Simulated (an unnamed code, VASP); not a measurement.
## CdS in VASP and in the unnamed code

The input INCAR:

```
PREC = Accurate
ENCUT = 630
EDIFF = 1E-6
ISMEAR = 0
SIGMA = 0.05
LREAL = False
LASPH = True
NELM = 120
ALGO = Normal
ISIF = 2
LWAVE = False
LCHARG = False
GGA = CA
NBANDS = 20
GGA_COMPAT = False
```

Contents of KPOINTS:

```
Automatic mesh
0
Gamma
  9 9 6
```

POSCAR

```
CdS
1.0
    4.2611695877      0.0000000000      0.0000000000
   -2.1305847939      3.6902811128      0.0000000000
    0.0000000000      0.0000000000      5.8041729400
Cd S
1 1
Direct
    0.0000000000      0.0000000000      0.4426919200
    0.6057076251      0.3028538126      0.4350746863
```

Input for the unnamed code:

```yaml
crystal:
  lattice:
    - [4.2611695877, 0.0, 0.0]
    - [-2.1305847939, 3.6902811128, 0.0]
    - [0.0, 0.0, 5.80417294]
  atoms:
    - { symbol: Cd, position: [0.0, 0.0, 0.44269192] }
    - { symbol: S, position: [0.6057076251, 0.3028538126, 0.4350746863] }
basis:
  ecutwfc: 420
kpoints:
  mp_grid: { grid: [9, 9, 6] }
hamiltonian:
  xc: lda
scf:
  occupations: { method: gaussian, width: 0.05 }
output:
  forces: true
  stress: true
  eigenvalues: true
```

Change from the starting cell: all S atoms moved +0.225 Å, as atom 2 towards its neighbour atom 1 (Cd) at 2.461 Å.

Alike in both runs: task single point; functional LDA; k mesh 9 × 9 × 6; occupations gaussian, width 0.05 eV; no spin polarisation.

|  | VASP | unnamed code |
| --- | --- | --- |
| version | VASP 6.6.1 | unnamed code |
| potentials or method | VASP PAW LDA potentials, release 64 (Cd_sv_GW, S) | scalar-relativistic, plane waves, PAW |
| plane-wave cutoff (eV) | 630 | 420 |
| valence electrons in the cell | 26 | 26 |

```csv
,VASP,unnamed code,unnamed code less VASP
gap on the k mesh at the Fermi level (eV),1.01,0.99,-0.020
least direct gap on the mesh (eV),1.01,0.99,-0.020
pressure (GPa),-1.2,-1.2,+0.03
"traceless stress, the component that is largest in VASP (GPa)",3.44,3.42,-0.016
rms of the force components (eV/Å),1.353,1.350,-0.0033
```

LDA's correlation is that of Perdew and Zunger in VASP and of Perdew and Wang (1992) in the unnamed code. Atom by atom the forces differ by 0.003 eV/Å (rms over components).
